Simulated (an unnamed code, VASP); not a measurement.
# Pb in VASP and in the unnamed code

File INCAR:

```
SYSTEM = Pb
ALGO = Normal ; EDIFF = 1E-6
ENCUT = 500 ; GGA = PS
GGA_COMPAT = .False. ; ISIF = 2
ISMEAR = 0 ; LASPH = .True.
LCHARG = .False. ; LREAL = .False.
LWAVE = .False. ; NBANDS = 208
NELM = 120 ; PREC = Accurate
SIGMA = 0.1
```

File KPOINTS:

```
k-points
0
Gamma
  3 3 3
  0 0 0
```

The input POSCAR:

```
Pb
1.0
   -7.4013309120     -7.4013309120      0.0000000000
   -7.4013309120      0.0000000000     -7.4013309120
    0.0000000000     -7.4013309120     -7.4013309120
Pb
27
Direct
    0.6666666667      0.6666666667      0.6666666667
    0.3333333333      0.6666666667      0.6666666667
    0.0000000000      0.6666666667      0.6666666667
    0.6666666667      0.3333333333      0.6666666667
    0.3333333333      0.3333333333      0.6666666667
    0.0000000000      0.3333333333      0.6666666667
    0.6666666667      0.0000000000      0.6666666667
    0.3333333333      0.0000000000      0.6666666667
    0.0000000000      0.0000000000      0.6666666667
    0.6666666667      0.6666666667      0.3333333333
    0.3333333333      0.6666666667      0.3333333333
    0.0000000000      0.6666666667      0.3333333333
    0.6666666667      0.3333333333      0.3333333333
    0.3333333333      0.3333333333      0.3333333333
    0.0000000000      0.3333333333      0.3333333333
    0.6666666667      0.0000000000      0.3333333333
    0.3333333333      0.0000000000      0.3333333333
    0.0000000000      0.0000000000      0.3333333333
    0.6666666667      0.6666666667      0.0000000000
    0.3333333333      0.6666666667      0.0000000000
    0.0000000000      0.6666666667      0.0000000000
    0.6666666667      0.3333333333      0.0000000000
    0.3333333333      0.3333333333      0.0000000000
    0.0000000000      0.3333333333      0.0000000000
    0.6666666667      0.0000000000      0.0000000000
    0.3333333333      0.0000000000      0.0000000000
    0.0000000000      0.0000000000      0.0000000000
```

Input for the unnamed code:

```yaml
crystal:
  lattice:
    - [-7.401330912, -7.401330912, 0.0]
    - [-7.401330912, 0.0, -7.401330912]
    - [0.0, -7.401330912, -7.401330912]
  atoms:
    - { symbol: Pb, position: [0.6666666667, 0.6666666667, 0.6666666667] }
    - { symbol: Pb, position: [0.3333333333, 0.6666666667, 0.6666666667] }
    - { symbol: Pb, position: [0.0, 0.6666666667, 0.6666666667] }
    - { symbol: Pb, position: [0.6666666667, 0.3333333333, 0.6666666667] }
    - { symbol: Pb, position: [0.3333333333, 0.3333333333, 0.6666666667] }
    - { symbol: Pb, position: [0.0, 0.3333333333, 0.6666666667] }
    - { symbol: Pb, position: [0.6666666667, 0.0, 0.6666666667] }
    - { symbol: Pb, position: [0.3333333333, 0.0, 0.6666666667] }
    - { symbol: Pb, position: [0.0, 0.0, 0.6666666667] }
    - { symbol: Pb, position: [0.6666666667, 0.6666666667, 0.3333333333] }
    - { symbol: Pb, position: [0.3333333333, 0.6666666667, 0.3333333333] }
    - { symbol: Pb, position: [0.0, 0.6666666667, 0.3333333333] }
    - { symbol: Pb, position: [0.6666666667, 0.3333333333, 0.3333333333] }
    - { symbol: Pb, position: [0.3333333333, 0.3333333333, 0.3333333333] }
    - { symbol: Pb, position: [0.0, 0.3333333333, 0.3333333333] }
    - { symbol: Pb, position: [0.6666666667, 0.0, 0.3333333333] }
    - { symbol: Pb, position: [0.3333333333, 0.0, 0.3333333333] }
    - { symbol: Pb, position: [0.0, 0.0, 0.3333333333] }
    - { symbol: Pb, position: [0.6666666667, 0.6666666667, 0.0] }
    - { symbol: Pb, position: [0.3333333333, 0.6666666667, 0.0] }
    - { symbol: Pb, position: [0.0, 0.6666666667, 0.0] }
    - { symbol: Pb, position: [0.6666666667, 0.3333333333, 0.0] }
    - { symbol: Pb, position: [0.3333333333, 0.3333333333, 0.0] }
    - { symbol: Pb, position: [0.0, 0.3333333333, 0.0] }
    - { symbol: Pb, position: [0.6666666667, 0.0, 0.0] }
    - { symbol: Pb, position: [0.3333333333, 0.0, 0.0] }
    - { symbol: Pb, position: [0.0, 0.0, 0.0] }
basis:
  ecutwfc: 420
  xc_grid: 2
kpoints:
  mp_grid: { grid: [3, 3, 3], shift: [0.0, 0.0, 0.0] }
hamiltonian:
  xc: pbesol
scf:
  occupations: { method: gaussian, width: 0.1 }
output:
  forces: true
  stress: true
  eigenvalues: true
  write_density: true
  write_potential: true
  elf: true
  volumetric_format: npy
```

Alike in both runs: task single point; functional PBEsol; k mesh 3 × 3 × 3; occupations gaussian, width 0.1 eV; no spin polarisation.

|  | VASP | unnamed code |
| --- | --- | --- |
| version | VASP 6.6.1 | unnamed code |
| potentials or method | VASP PAW PBE potentials, release 64 (Pb_d) | scalar-relativistic, plane waves, PAW |
| plane-wave cutoff (eV) | 500 | 420 |
| valence electrons in the cell | 378 | 378 |

```tsv
	VASP	unnamed code	unnamed code less VASP
gap on the k mesh at the Fermi level (eV)	none	none	-
pressure (GPa)	-0.2	-0.2	+0.08
```

VASP's potentials were made for PBE, not for PBEsol. A gap of «none» marks a metal or a gap that the smearing closes. With one functional, cell and mesh, what is left measures potentials, basis and numerics.

Neither program's run includes spin-orbit coupling.

Run times:

|  | VASP | unnamed code |
| --- | --- | --- |
| wall time | not given | 21 s |
| run on | 1 core | 4 threads |
| processor | AMD EPYC 9R45 (Zen 5) | Intel Xeon at 2.7 GHz |
| launch command | `mpirun -np 1 vasp_std > vasp.out` | `dft run input.yaml --threads 4 --pin off --max-ram 8192MiB --backend cpu --events-out ev --progress --plain --runs-dir out` |

Each run was timed once on a host shared with other jobs, which can slow it. A run may also have computed things that aren't shown. The unnamed code was a development build.
